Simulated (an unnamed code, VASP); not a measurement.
Two plane-wave programs on Cs3In

```xyz
4
Lattice="5.3942 0.0000 0.0000 0.0000 5.3942 0.0000 0.0000 0.0000 5.3942" Properties=species:S:1:pos:R:3 pbc="T T T"
Cs    0.0000    2.6971    2.6971
Cs    2.6971    0.0000    2.6971
Cs    2.6971    2.6971    0.0000
In    0.0000    0.0000    0.0000
```

Alike in both runs: task relaxation of cell and atoms; functional PBE; k mesh 4 × 4 × 4; occupations gaussian, width 0.1 eV; no spin polarisation.

|  | VASP | unnamed code |
| --- | --- | --- |
| version | VASP 6.6.1 | unnamed code |
| potentials or method | VASP PAW PBE potentials, release 64 (Cs_sv, In_d), cutoff 600 eV | scalar-relativistic, plane waves, PAW |
| valence electrons in the cell | 40 | 40 |

```tsv
	VASP	unnamed code	unnamed code less VASP
gap on the k mesh at the Fermi level, each at its own relaxed structure (eV)	none	none	-
relaxed volume (Å³/atom)	70.57	69.98	-0.591
relaxed cell length with the largest relative difference (Å)	6.560	6.542	-0.0184
```

A gap of «none» marks a metal or a gap that the smearing closes.

Neither program's run includes spin-orbit coupling. Noted on VASP's run: the volume moved by over 15 %.

Time and hardware:

- unnamed code: 60 s of wall time on 1 thread of an Intel Xeon at 2.7 GHz, started by `dft run input.yaml --threads 1 --pin off --max-ram 2560MiB --backend cpu --events-out ev --progress --plain --runs-dir out`.

Each run was timed once on a host shared with other jobs, which can slow it. The unnamed code's time covers its whole relaxation, of 9 steps. The unnamed code was a development build. These times show the scale of the cost.
